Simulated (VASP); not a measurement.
Write the native input for VASP 6.6.1 that does the following.

| Quantity | Value |
| --- | --- |
| Task | single point |
| Functional | PBEsol |
| Potentials or basis | VASP PAW PBE potentials, release 64 (Mn_pv, Ga_d, Sb) |
| Cutoff | 520 eV |
| k mesh | 3 × 3 × 3 |
| Occupations | gaussian, width 0.05 eV |
| Spin | collinear spin, ferromagnetic start |
| Starting moments | [4.0, 0.0, 0.0, 0.0, 0.0, 0.0, 0.0, 0.0, 0.0, 0.0, 0.0, 0.0, 0.0, 0.0, 0.0, 0.0] μB |
| Hubbard terms | Mn d U = 3.5 eV |
| Dipole correction | no |
| Further INCAR settings | LREAL = Auto; ALGO = Normal; EDIFF = 1e-06; NBANDS = 90 |

The structure of MnGa7Sb8 lies in POSCAR:

```
MnGa7Sb8
1.0
    0.0000000000      6.1180000000      6.1180000000
    6.1180000000      0.0000000000      6.1180000000
    6.1180000000      6.1180000000      0.0000000000
Mn Ga Sb
1 7 8
Direct
    0.0003982225     -0.0001519846      0.0007050131
    0.0017786736      0.0014909081      0.4986191140
    0.0014995754      0.4990331109      0.0020833062
    0.0020331421      0.4977705205      0.4990396216
    0.4983195099      0.0019749621      0.0020389475
    0.4983171436      0.0018425486      0.4990145060
    0.4986210393      0.4977752479      0.0020304215
    0.5002542269      0.5005211120      0.4998638446
    0.1256939665      0.1263261393      0.1259979220
    0.1257654402      0.1252062540      0.6236652422
    0.1260041396      0.6228392956      0.1263930446
    0.1245803041      0.6251185898      0.6256632004
    0.6233338437      0.1252605508      0.1262668763
    0.6252771907      0.1248490433      0.6255696809
    0.6250927842      0.6255145648      0.1243751416
    0.6254755041      0.6252875856      0.6254832277
```

One way to write it, as run:

INCAR

```
SYSTEM = MnGa7Sb8
ALGO = Normal
EDIFF = 1E-6
ENCUT = 520
GGA = PS
ISIF = 2
ISMEAR = 0
ISPIN = 2
KPAR = 8
LASPH = .True.
LCHARG = .False.
LDAU = .True.
LDAUJ = 0 0 0
LDAUL = 2 -1 -1
LDAUPRINT = 1
LDAUTYPE = 2
LDAUU = 3.5 0 0
LMAXMIX = 4
LORBIT = 11
LREAL = Auto
LWAVE = .False.
MAGMOM = 4 0 0 0 0 0 0 0 0 0 0 0 0 0 0 0
NBANDS = 90
NELM = 150
PREC = Accurate
SIGMA = 0.05
```

KPOINTS

```
k-points
0
Gamma
  3 3 3
  0 0 0
```

Potentials or basis: VASP PAW PBE potentials, release 64 (Mn_pv, Ga_d, Sb).

Run with:

```console
$ cat potpaw_PBE.64/Mn_pv/POTCAR potpaw_PBE.64/Ga_d/POTCAR potpaw_PBE.64/Sb/POTCAR > POTCAR
$ mpirun -np 8 vasp_std > vasp.out
```

It gave:

The pressure is 0.3 GPa, the largest force is 0.026 eV/Å and the band gap on the k mesh is zero (filled and empty bands overlap). The net moment is 4.01 μB per cell. The site moments are Mn +4.30; Ga +0.00, -0.00 (each value once); Sb -0.08, -0.02 (each value once) μB and the valence electrons inside the program's atomic spheres are Mn 11.44; Ga 11.64, 11.63 (each value once); Sb 2.51, 2.49 (each value once).

Caveat: the PAW data sets were made with another functional, which shifts forces and pressure a little; spin-orbit coupling is left out, which moves the levels of the heavy elements; a cell with one magnetic atom can't hold antiferromagnetic order, which such compounds often take; the U is typed as a test and isn't derived for this compound.

It took 6 min on 8 MPI ranks on AMD EPYC 7R43 64-Core Processor (Zen 3) (shared host), peak memory 1.2 GiB a rank.
